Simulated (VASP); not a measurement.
A run of VASP 6.6.1 is set up as follows.

The input INCAR:

```
SYSTEM = HPbNO4
PREC = Accurate
ENCUT = 520
EDIFF = 1E-6
ISMEAR = -1
SIGMA = 0.05
LREAL = .FALSE.
LASPH = .TRUE.
NELM = 120
ALGO = Normal
ISIF = 2
LWAVE = .FALSE.
LCHARG = .FALSE.
GGA = PE
NBANDS = 57
GGA_COMPAT = .FALSE.
```

KPOINTS

```
Automatic mesh
0
G
  3 2 2
  0 0 0
```

The input POSCAR:

```
HPbNO4
1.0
    4.1204000000     -0.0008100000     -0.0112000000
    0.0040400000      6.4272200000      0.0536000000
    0.0279100000      3.2070700000      7.7499400000
H Pb N O
2 2 2 8
Direct
    0.8854431925      0.1946321720      0.5102671349
    0.4364096351      0.7795948773      0.5021560815
    0.3948342235      0.3086677225      0.7058419231
    0.8939977495      0.6933223006      0.2924991290
    0.6317009870      0.2005793518      0.2100291096
    0.1326657637      0.8016291045      0.7906272225
    0.9002353699      0.3190454573      0.5505997207
    0.5379725788      0.3945305772      0.1909309561
    0.5401405938      0.1156258363      0.1041049389
    0.8453379708      0.0918177684      0.3281433602
    0.4086092114      0.6578937035      0.4615447759
    0.0370855961      0.6117592325      0.8125762346
    0.0426865822      0.8804051506      0.8998341114
    0.3335919557      0.9026168339      0.6713770645
```

Potentials or basis: VASP PAW PBE potentials, release 64 (H, Pb_d, N, O).

The run is started by

```sh
$ cat potpaw_PBE.64/H/POTCAR potpaw_PBE.64/Pb_d/POTCAR potpaw_PBE.64/N/POTCAR potpaw_PBE.64/O/POTCAR > POTCAR
$ mpirun -np 1 vasp_std > vasp.out
```

Estimate the largest force.

2.732 eV/Å.

Estimate the band gap on the k mesh.

3.00 eV.

Predict the pressure.

1.4 GPa.

Forces in eV/Å, atoms in the order of the input:
```
H    0.145  0.052 -0.299
H   -0.297  0.475  0.405
Pb  -0.117 -0.075  0.512
Pb   0.019 -0.287 -0.062
N    0.696 -0.190 -0.828
N    0.184  0.282  1.512
O    0.058  0.157 -0.025
O   -0.041  0.196  0.478
O   -0.010 -0.138  0.579
O   -0.689 -0.065 -0.162
O    0.159 -0.174 -0.668
O   -0.807 -2.585 -0.360
O    0.156  1.312 -0.293
O    0.542  1.041 -0.789
```

Caveat: the k points lie up to 0.53 Å⁻¹ apart; the standard files for N, O and F lose accuracy on very short bonds; spin-orbit coupling is left out, which moves the levels of the heavy elements; forces of over 1 eV/Å act on the atoms, so gaps and moduli don't describe the material at rest. A k mesh can miss the band edges.

The PBE single point behind this (14 atoms in its input) needed 3.9 min on one MPI rank of Intel Xeon 8481C. The host was shared with other jobs.
